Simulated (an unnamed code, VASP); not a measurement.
One calculation of MoS2, two programs

```
Mo S
1.0
     3.00329    0.00000    0.00000
    -1.50165    2.60093    0.00000
     0.00000    0.00000   14.41520
Mo S
2 4
Direct
  0.33333 0.66667 0.25000
  0.66667 0.33333 0.75000
  0.33333 0.66667 0.62599
  0.66667 0.33333 0.12599
  0.33333 0.66667 0.87401
  0.66667 0.33333 0.37401
```

Alike in both runs: task single point; functional PBEsol; k mesh 12 × 12 × 4; no spin polarisation.

|  | VASP | unnamed code |
| --- | --- | --- |
| version | VASP 6.6.1 | unnamed code |
| potentials or method | VASP PAW PBE potentials, release 64 (Mo_sv, S) | scalar-relativistic, plane waves, PAW |
| plane-wave cutoff (eV) | 520 | 420 |
| occupations | methfessel-paxton of order 1, width 0.11 eV | cold, width 0.2 eV |
| valence electrons in the cell | 52 | 52 |

VASP gave:

| Property | Result |
| --- | --- |
| pressure (GPa) | -7.1 |
| traceless stress, the component that is largest in VASP (GPa) | -21.56 |
| rms of the force components (eV/Å) | 1.295 |

**Question.** Estimate the unnamed code's values.

**Answer.** Pressure (GPa): -7.1; traceless stress, the component that is largest in VASP (GPa): -21.44; rms of the force components (eV/Å): 1.294.

VASP's potentials were made for PBE, not for PBEsol. Atom by atom the forces differ by 0.001 eV/Å (rms over components).

Run times:

- unnamed code: 5.6 s of wall time on 2 threads of an AMD EPYC 7R43 (Zen 3), started by `dft run input.yaml --threads 2 --pin off --max-ram 4096MiB --backend cpu --events-out ev --progress --plain --runs-dir out`.

Each run was timed once on a shared host, so it is rough. A time includes anything else that the run computed. The unnamed code was a development build. These times show the scale of the cost.
